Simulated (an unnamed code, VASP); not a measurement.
# Two plane-wave programs on B3C

```
B C
1.0
    -1.44765    1.44765    3.23372
     1.44765   -1.44765    3.23372
     1.44765    1.44765   -3.23372
B C
3 1
Direct
  0.50000 0.50000 0.00000
  0.25000 0.75000 0.50000
  0.75000 0.25000 0.50000
  0.00000 0.00000 0.00000
```

Alike in both runs: task relaxation of cell and atoms; functional PBE; k mesh 8 × 8 × 8; occupations gaussian, width 0.1 eV; no spin polarisation.

|  | VASP | unnamed code |
| --- | --- | --- |
| version | VASP 6.6.1 | unnamed code |
| potentials or method | VASP PAW PBE potentials, release 64 (B_h, C_h) | scalar-relativistic, plane waves, PAW |
| plane-wave cutoff (eV) | 1300 | 420 |
| valence electrons in the cell | 13 | 13 |

```tsv
	VASP	unnamed code	unnamed code less VASP
gap on the k mesh at the Fermi level, each at its own relaxed structure (eV)	none	none	-
relaxed volume (Å³/atom)	7.52	7.58	+0.052
relaxed length of the cell vector where the two differ most in proportion (Å)	5.109	5.138	+0.0285
```

A gap of «none» marks a metal or a gap that the smearing closes.

The k mesh is coarse, so the values compare programs but aren't converged.

Run times:

- unnamed code: 33 s of wall time on 1 thread of an Arm Neoverse V2, started by `dft run input.yaml --threads 1 --pin off --max-ram 2560MiB --backend cpu --events-out ev --progress --plain --runs-dir out`.

Each time is that of a single run on a host shared with other jobs, which can slow it. The unnamed code's time covers its whole relaxation, of 22 steps. The unnamed code was a development build. These times show the scale of the cost.
